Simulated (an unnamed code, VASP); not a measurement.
Two plane-wave programs on Te

```
Te
1.0
     0.00000    3.59292    3.59292
     3.59292    0.00000    3.59292
     3.59292    3.59292    0.00000
Te
2
Direct
  0.87500 0.87500 0.87500
  0.12500 0.12500 0.12500
```

Alike in both runs: functional PBE; k mesh 10 × 10 × 10; occupations fermi-dirac, width 0.1 eV; no spin polarisation.

The unnamed code relaxed the structure, and its values are those at the end. VASP's run is a single point on that final structure, the one shown.

|  | VASP | unnamed code |
| --- | --- | --- |
| version | VASP 6.6.1 | unnamed code |
| potentials or method | VASP PAW PBE potentials, release 64 (Te) | PAW with the unnamed code's default frozen-core files, scalar-relativistic |
| plane-wave cutoff (eV) | 520 | 420 |
| valence electrons in the cell | 12 | 32 |

|  | VASP | unnamed code | unnamed code less VASP |
| --- | --- | --- | --- |
| pressure (GPa) | 0.0 | 0.0 | +0.02 |

VASP's potentials hold 12 valence electrons a cell and the unnamed code's 32, so a difference there can come from the potentials and not from the codes.

Spin-orbit coupling is off throughout.

Cost of the runs:

|  | unnamed code | VASP |
| --- | --- | --- |
| wall time | 12 s | not given |
| run on | 1 thread | 1 core |
| processor | Intel Xeon 6975P-C (Granite Rapids) | Intel Xeon Platinum 8259CL (Skylake/Cascade Lake) |
| launch command | `dft run input.yaml --threads 1 --pin off --max-ram 2048MiB --backend cpu --events-out ev --progress --plain --runs-dir out` | `mpirun -np 1 vasp_std > vasp.out` |

Each run was timed once on a host shared with other jobs, which can slow it. The unnamed code's time covers its whole relaxation, of 8 steps. The unnamed code was a development build. These times show the scale of the cost.
